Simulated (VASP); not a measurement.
# AlAs in VASP: further runs

The runs below take AlAs through single point, with PBE+D3(BJ).

Program: VASP 6.6.1. These are calculated values, not measurements. Logs are shortened: lines on timing, memory, paths and dates and some standing lists are left out, and cuts for length are marked.

## 1. The cell of the first run

The cell holds a slab with vacuum, 4 atoms: a = 4.038 Å, b = 4.038 Å, c = 18.417 Å, α = 90.00°, β = 90.00°, γ = 120.00°.

## 2. Single point, PBE+D3(BJ) (layers slid over each other)

Input file INCAR:

```
SYSTEM = AlAs
PREC = Accurate
ENCUT = 400
EDIFF = 1E-6
ISMEAR = 0
SIGMA = 0.05
LREAL = .FALSE.
LASPH = .TRUE.
NELM = 120
ALGO = Normal
ISIF = 2
LWAVE = .FALSE.
LCHARG = .FALSE.
LDIPOL = .TRUE.
IDIPOL = 3
DIPOL = 0.5 0.5 0.382
GGA = PE
IVDW = 12
NBANDS = 16
GGA_COMPAT = .FALSE.
NELMDL = -8
```

Input file KPOINTS:

```
regular mesh
0
G
  9 9 1
  0 0 0
```

Input file POSCAR:

```
AlAs
1.0
    4.0381638309      0.0000000000      0.0000000000
   -2.0190819154      3.4971524622      0.0000000000
    0.0000000000      0.0000000000     18.4172773539
Al As
2 2
Direct
    0.3333333333      0.6666666667      0.2692384212
    0.1111111111      1.2222222222      0.5205588844
    0.6666666667      0.3333333333      0.2443357894
    0.4444444444      0.8888888889      0.4956562526
```

Potentials or basis: VASP PAW PBE potentials, release 64 (Al, As).

Started as:

```bash
cat potpaw_PBE.64/Al/POTCAR potpaw_PBE.64/As/POTCAR > POTCAR
mpirun -np 1 vasp_std > vasp.out
```

OUTCAR:

```text
SYSTEM = AlAs
   PREC = Accurate
   ENCUT = 400
   EDIFF = 1E-6
   ISMEAR = 0
   LREAL = .FALSE.
   LASPH = .TRUE.
   NELM = 120
   ISIF = 2
   GGA = PE
   IVDW = 12
   NELMDL = -8
 IVDW          = 12

 ion  position               nearest neighbor table
   1  0.333  0.667  0.269-   3 2.38   3 2.38   3 2.38
   2  0.111  0.222  0.521-   4 2.38   4 2.38   4 2.38
   3  0.667  0.333  0.244-   1 2.38   1 2.38   1 2.38
   4  0.444  0.889  0.496-   2 2.38   2 2.38   2 2.38

  LATTYP: Found a hexagonal cell.
 ALAT       =     4.0381638309
 C/A-ratio  =     4.5608048918

  Lattice vectors:

 A1 = (   4.0381638309,   0.0000000000,   0.0000000000)
 A2 = (  -2.0190819154,   3.4971524622,   0.0000000000)
 A3 = (   0.0000000000,   0.0000000000,  18.4172773539)

Analysis of symmetry for initial positions (statically):
=====================================================================
 Subroutine PRICEL returns:
 Original cell was already a primitive cell.

 Routine SETGRP: Setting up the symmetry group for a
 hexagonal supercell.

 Subroutine GETGRP returns: Found  2 space group operations
 (whereof  2 operations were pure point group operations)
 out of a pool of 24 trial point group operations.

The static configuration has the point symmetry C_1h.

Analysis of symmetry for dynamics (positions and initial velocities):
=====================================================================
 Subroutine PRICEL returns:
 Original cell was already a primitive cell.

 Routine SETGRP: Setting up the symmetry group for a
 hexagonal supercell.

 Subroutine GETGRP returns: Found  2 space group operations
 (whereof  2 operations were pure point group operations)
 out of a pool of 24 trial point group operations.

The dynamic configuration has the point symmetry C_1h.

 Subroutine INISYM returns: Found  2 space group operations
 (whereof  2 operations are pure point group operations),
 and found     1 'primitive' translations

----------------------------------------------------------------------------------------

                                     Primitive cell

  volume of cell :     260.0902

  direct lattice vectors                    reciprocal lattice vectors
     4.038163831  0.000000000  0.000000000     0.247637303  0.142973464  0.000000000
    -2.019081915  3.497152462  0.000000000     0.000000000  0.285946927  0.000000000
     0.000000000  0.000000000 18.417277354     0.000000000  0.000000000  0.054296842

  length of vectors
     4.038163831  4.038163831 18.417277354     0.285946927  0.285946927  0.054296842

  position of ions in fractional coordinates (direct lattice)
     0.333333333  0.666666667  0.269238421
     0.111111111  0.222222222  0.520558884
     0.666666667  0.333333333  0.244335789
     0.444444444  0.888888889  0.495656253

  ion indices of the primitive-cell ions
   primitive index   ion index
                 1           1
                 2           2
                 3           3
                 4           4

----------------------------------------------------------------------------------------

 KPOINTS: regular mesh

Automatic generation of k-mesh.
 Grid dimensions read from file:
 generate k-points for:    9    9    1

 Generating k-lattice:

  Cartesian coordinates                     Fractional coordinates (reciprocal lattice)
     0.027515256  0.015885940  0.000000000     0.111111111  0.000000000  0.000000000
     0.000000000  0.031771881  0.000000000     0.000000000  0.111111111  0.000000000
     0.000000000  0.000000000  0.054296842     0.000000000  0.000000000  1.000000000

  Length of vectors
     0.031771881  0.031771881  0.054296842

  Shift w.r.t. Gamma in fractional coordinates (k-lattice)
     0.000000000  0.000000000  0.000000000

 Subroutine IBZKPT returns following result:
 ===========================================

 Found     25 irreducible k-points:

 Following reciprocal coordinates:
            Coordinates               Weight
  0.000000  0.000000  0.000000      1.000000
  0.111111 -0.000000  0.000000      4.000000
  0.000000  0.111111  0.000000      2.000000
  0.222222 -0.000000  0.000000      4.000000
  0.000000  0.222222  0.000000      2.000000
  0.333333  0.000000  0.000000      4.000000
[... 16 lines left out ...]
 -0.222222 -0.444444  0.000000      4.000000
  0.444444  0.333333  0.000000      4.000000
   k-points           NKPTS =     25   k-points in BZ     NKDIM =     25   number of bands    NBANDS=     16
   number of dos      NEDOS =    301   number of ions     NIONS =      4
   total plane-waves  NPLWV =  94080
   dimension x,y,z NGX =    28 NGY =   28 NGZ =  120
   dimension x,y,z NGXF=    56 NGYF=   56 NGZF=  240
   ions per type =               2   2
   NGX,Y,Z   is equivalent  to a cutoff of  11.53, 11.53, 10.83 a.u.
   NGXF,Y,Z  is equivalent  to a cutoff of  23.05, 23.05, 21.66 a.u.
 SYSTEM =  AlAs
   PREC   = accura    normal or accurate (medium, high low for compatibility)
   ISTART =      0    job   : 0-new  1-cont  2-samecut
   ICHARG =      2    charge: 1-file 2-atom 10-const
   ISPIN  =      1    spin polarized calculation?
   LNONCOLLINEAR =      F non collinear calculations
   LSORBIT =      F    spin-orbit coupling
   LASPH  =      T    aspherical Exc in radial PAW
   ENCUT  =  400.0 eV  29.40 Ry    5.42 a.u.   6.59  6.59 30.03*2*pi/ulx,y,z
   NELM   =    120;   NELMIN=  2; NELMDL= -8     # of ELM steps
   EDIFF  = 0.1E-05   stopping-criterion for ELM
   LREAL  =      F    real-space projection
   EDIFFG = 0.1E-04   stopping-criterion for IOM
   NSW    =      0    number of steps for IOM
   IBRION =     -1    ionic relax: 0-MD 1-quasi-New 2-CG
   NFREE  =      0    steps in history (QN), initial steepest desc. (CG)
   ISIF   =      2    stress and relaxation
   ISYM   =      2    0-nonsym 1-usesym 2-fastsym
   POTIM  = 0.5000    time-step for ionic-motion
   TEBEG  =    0.0;   TEEND  =   0.0 temperature during run
   PSTRESS=    0.0 pullay stress
   NELECT =      16.0000    total number of electrons
   NUPDOWN=      -1.0000    fix difference up-down
   EMIN   =  10.00;   EMAX   =-10.00  energy-range for DOS
   EFERMI =   0.00;   METHOD = LEGACY
   ISMEAR =     0;   SIGMA  =   0.05  broadening in eV -4-tet -1-fermi 0-gaus
   EFERMI_NEDOS =   21; number of points for ismear=-14 and -15
   IALGO  =     38    algorithm
   IMIX   =      4    mixing-type and parameters
     AMIX     =   0.40;   BMIX     =  1.00
     AMIX_MAG =   1.60;   BMIX_MAG =  1.00
  volume/ion in A,a.u.               =      65.02       438.79
  Fermi-wavevector in a.u.,A,eV,Ry     =   0.646259  1.221253  5.682489  0.417651
  Thomas-Fermi vector in A             =   1.714184
   LORBIT       =      0    0 simple, 1 ext, 2 COOP (PROOUT), +10 PAW based schemes
   GGA     = PE    functional components
   LHFCALC =     F    Hartree Fock is set to
   AEXX    =    0.0000 exact exchange contribution
   IVDW    =    12    specifies the selected vdW correction
   LEPSILON=     F    determine dielectric tensor
   LRPA    =     F    only Hartree local field effects (RPA)
 non-spin polarized calculation
 Gauss-broadening in eV      SIGMA  =   0.05
  energy-cutoff  :      400.00
  volume of cell :      260.09
 maximum number of plane-waves:      4789
   NGX = 13   NGY = 13   NGZ = 61

 number of electron      16.0000000 magnetization

 dipolmoment           0.000000      0.000000     -0.136826 electrons x Angstroem

 Free energy of the ion-electron system (eV)
  ---------------------------------------------------
  ext. energy  EPLUGINS =         0.00000000
  ---------------------------------------------------
  free energy    TOTEN  =       -16.79038764 eV

  energy without entropy =      -16.79038764  energy(sigma->0) =      -16.79038764

 E-fermi :  -1.3744     XC(G=0):  -4.1537

 val. band max:       -1.6058827946   @ k =   0.3333   0.3333   0.0000
 cond. band min:      -0.7271120276   @ k =   0.0000   0.0000   0.0000
 fundamental gap:      0.8787707670
 Fermi energy:        -1.3743587117

 k-point     1 :       0.0000    0.0000    0.0000
  band No.  band energies     occupation
      1     -13.4220      2.00000
      2     -12.4807      2.00000
      3      -4.7354      2.00000
      4      -3.5734      2.00000
      5      -3.0738      2.00000
      6      -3.0725      2.00000
[... 8 lines left out ...]
     15       3.0490      0.00000
     16       3.1686      0.00000

 k-point     2 :       0.1111   -0.0000    0.0000
  band No.  band energies     occupation
      1     -13.3229      2.00000
      2     -12.3815      2.00000
      3      -4.6922      2.00000
      4      -3.9796      2.00000
      5      -3.4931      2.00000
      6      -3.2446      2.00000
[... 8 lines left out ...]
     15       3.0042      0.00000
     16       3.2357      0.00000

 k-point     3 :       0.0000    0.1111    0.0000
  band No.  band energies     occupation
      1     -13.3229      2.00000
      2     -12.3815      2.00000
      3      -4.6922      2.00000
      4      -3.9786      2.00000
      5      -3.4933      2.00000
      6      -3.2458      2.00000
[... 8 lines left out ...]
     15       3.0648      0.00000
     16       3.1914      0.00000

 k-point     4 :       0.2222   -0.0000    0.0000
  band No.  band energies     occupation
      1     -13.0451      2.00000
      2     -12.1034      2.00000
      3      -5.5718      2.00000
      4      -4.6739      2.00000
      5      -4.0717      2.00000
      6      -3.6115      2.00000
[... 8 lines left out ...]
     15       3.7679      0.00000
     16       3.8007      0.00000
[... 324 lines left out ...]
 k-point    22 :       0.3333    0.2222    0.0000
  band No.  band energies     occupation
      1     -12.2157      2.00000
      2     -11.2726      2.00000
      3      -7.4364      2.00000
      4      -6.5043      2.00000
      5      -5.3714      2.00000
      6      -4.4381      2.00000
[... 8 lines left out ...]
     15       4.3207      0.00000
     16       4.7893      0.00000

 k-point    23 :      -0.2222   -0.4444    0.0000
  band No.  band energies     occupation
      1     -12.2156      2.00000
      2     -11.2728      2.00000
      3      -7.4362      2.00000
      4      -6.5042      2.00000
      5      -5.3715      2.00000
      6      -4.4379      2.00000
[... 8 lines left out ...]
     15       4.1695      0.00000
     16       4.8101      0.00000

 k-point    24 :       0.4444    0.3333    0.0000
  band No.  band energies     occupation
      1     -12.2157      2.00000
      2     -11.2725      2.00000
      3      -7.4364      2.00000
      4      -6.5049      2.00000
      5      -5.3708      2.00000
      6      -4.4381      2.00000
[... 8 lines left out ...]
     15       4.2316      0.00000
     16       4.7265      0.00000

 [... further k-points ...]

------------------------ aborting loop because EDIFF is reached ----------------------------------------

 vacuum level on the upper side and lower side of the slab       (xc-potential included)        -0.940         0.689

 Edisp (eV)   -0.66636

 E8    (eV) :    -0.2973

  FORCE on cell =-STRESS in cart. coord.  units (eV):
  Direction    XX          YY          ZZ          XY          YZ          ZX
  --------------------------------------------------------------------------------------
  -------------------------------------------------------------------------------------
  Total       0.06205     0.09151    -0.66769     0.00000    -0.15234    -0.00000
  in kB       0.38221     0.56372    -4.11304     0.00000    -0.93843    -0.00000
  external pressure =       -1.06 kB  Pullay stress =        0.00 kB

 VOLUME and BASIS-vectors are now :
 -----------------------------------------------------------------------------
  energy-cutoff  :      400.00
  volume of cell :      260.09
      direct lattice vectors                 reciprocal lattice vectors
     4.038163831  0.000000000  0.000000000     0.247637303  0.142973464  0.000000000
    -2.019081915  3.497152462  0.000000000     0.000000000  0.285946927  0.000000000
     0.000000000  0.000000000 18.417277354     0.000000000  0.000000000  0.054296842

 POSITION                                       TOTAL-FORCE (eV/Angst)
 -----------------------------------------------------------------------------------
     -0.00000      2.33143      4.95864         0.000000      0.008277      0.125731
      0.00000      0.77714      9.58728         0.000000      0.015585     -0.038748
      2.01908      1.16572      4.50000         0.000000      0.026968      0.023126
     -0.00000      3.10858      9.12864        -0.000000     -0.050830     -0.110108
 -----------------------------------------------------------------------------------
    total drift:                                0.000000      0.000052      0.000014

  FREE ENERGIE OF THE ION-ELECTRON SYSTEM (eV)
  ---------------------------------------------------
  free  energy   TOTEN  =       -17.4567520277 eV

  energy  without entropy=      -17.4567520277  energy(sigma->0) =      -17.45675203

 vacuum level on the upper side and lower side of the slab         2.233         3.986
```

Run time: 4 min. Hardware: 1 thread of Intel Xeon 8481C, shared host; peak memory 0.31 GiB.

Results:

```yaml
Free_energy: -17.4568 eV
Largest_force: 0.126 eV/Å
Band_gap_on_the_k_mesh: 0.88 eV (least direct gap 1.18 eV)
Dispersion_energy_per_atom: -0.167 eV
```

Forces on the atoms (eV/Å):
```
Al   0.000  0.008  0.126
Al   0.000  0.016 -0.039
As   0.000  0.027  0.023
As   0.000 -0.051 -0.110
```

Levels at points of the mesh, in eV from the valence-band top:
| k point | band 4 | band 5 | band 6 | band 7 | band 8 | band 9 | band 10 | band 11 | band 12 | band 13 |
| --- | --- | --- | --- | --- | --- | --- | --- | --- | --- | --- |
| (0.00, 0.00, 0.00) | -1.97 | -1.47 | -1.47 | -0.53 | -0.53 | 0.88 | 1.86 | 2.82 | 3.84 | 3.85 |

Caveat: the cell differs from its parent crystal (layers slid over each other).

## 3. Single point, PBE+D3(BJ) (layers slid over each other)

Input file INCAR:

```
SYSTEM = AlAs
PREC = Accurate
ENCUT = 400
EDIFF = 1E-6
ISMEAR = 0
SIGMA = 0.05
LREAL = .False.
LASPH = .True.
NELM = 120
ALGO = Normal
ISIF = 2
LWAVE = .False.
LCHARG = .True.
LDIPOL = .True.
IDIPOL = 3
DIPOL = 0.5 0.5 0.382
GGA = PE
IVDW = 12
LELF = .True.
LVHAR = .True.
LVACPOTAV = .True.
NBANDS = 16
GGA_COMPAT = .False.
NELMDL = -8
```

Input file KPOINTS:

```
regular mesh
0
Gamma
  9 9 1
  0 0 0
```

Input file POSCAR:

```
AlAs
1.0
    4.0381638309      0.0000000000      0.0000000000
   -2.0190819154      3.4971524622      0.0000000000
    0.0000000000      0.0000000000     18.4172773539
Al As
2 2
Direct
    0.3333333333      0.6666666667      0.2692384212
    0.2222222222      1.4444444444      0.5205588844
    0.6666666667      0.3333333333      0.2443357894
    0.5555555556      1.1111111111      0.4956562526
```

Potentials or basis: VASP PAW PBE potentials, release 64 (Al, As).

Started as:

```bash
cat potpaw_PBE.64/Al/POTCAR potpaw_PBE.64/As/POTCAR > POTCAR
mpirun -np 1 vasp_std > vasp.out
```

Run time: 1.9 min. Hardware: 1 thread of Intel Xeon 8481C, shared host; peak memory 0.32 GiB.

The run converged. Its results:

```
Free energy                : -17.4243 eV
Largest force              : 0.092 eV/Å
Band gap on the k mesh     : 0.91 eV (least direct gap 1.16 eV)
Dispersion energy per atom : -0.167 eV
```

Forces in eV/Å, atoms in the order of the input:
```
Al   0.000  0.003  0.068
Al   0.000  0.014 -0.003
As   0.000  0.037  0.010
As   0.000 -0.054 -0.075
```

Levels at points of the mesh, in eV from the valence-band top:
```
           k point  band 6  band 7  band 8  band 9  band 10  band 11
(0.00, 0.00, 0.00)   -1.40   -0.57   -0.57    0.91     1.84     2.88
```

Caveat: the cell differs from its parent crystal (layers slid over each other).

## 4. Single point, PBE+D3(BJ) (layers slid over each other)

Input file INCAR:

```
SYSTEM = AlAs
  PREC = Accurate
  ENCUT = 400
  EDIFF = 1E-6
  ISMEAR = 0
  SIGMA = 0.05
  LREAL = .FALSE.
  LASPH = .TRUE.
  NELM = 120
  ALGO = Normal
  ISIF = 2
  LWAVE = .FALSE.
  LCHARG = .FALSE.
  LDIPOL = .TRUE.
  IDIPOL = 3
  DIPOL = 0.5 0.5 0.382
  GGA = PE
  IVDW = 12
  NBANDS = 16
  GGA_COMPAT = .FALSE.
  NELMDL = -8
```

Input file KPOINTS:

```
regular mesh
0
G
  9 9 1
  0 0 0
```

Input file POSCAR:

```
AlAs
1.0
    4.0381638309      0.0000000000      0.0000000000
   -2.0190819154      3.4971524622      0.0000000000
    0.0000000000      0.0000000000     18.4172773539
Al As
2 2
Direct
    0.3333333333      0.6666666667      0.2692384212
    0.4444444444      1.2222222222      0.5205588844
    0.6666666667      0.3333333333      0.2443357894
    0.7777777778      0.8888888889      0.4956562526
```

Started as:

```bash
cat potpaw_PBE.64/Al/POTCAR potpaw_PBE.64/As/POTCAR > POTCAR
mpirun -np 1 vasp_std > vasp.out
```

It took 1.7 min on 1 thread of Intel Xeon 8481C, shared host; peak memory 0.32 GiB.

Results (log left out):

* Free energy: -17.4496 eV
* Largest force: 0.103 eV/Å
* Band gap on the k mesh: 1.03 eV (least direct gap 1.37 eV)
* Dispersion energy per atom: -0.167 eV

Forces on the atoms (eV/Å):
```
Al   0.014  0.008  0.102
Al   0.009  0.005 -0.048
As  -0.008 -0.004  0.032
As  -0.015 -0.009 -0.085
```

Levels at points of the mesh, in eV from the valence-band top:
```csv
k point,band 5,band 6,band 7,band 8,band 9,band 10,band 11,band 12
"(0.00, 0.00, 0.00)",-1.30,-1.30,-0.51,-0.51,1.03,1.89,2.98,4.00
```

Caveat: the cell differs from its parent crystal (layers slid over each other).

(Continued in part 2 of 2.)
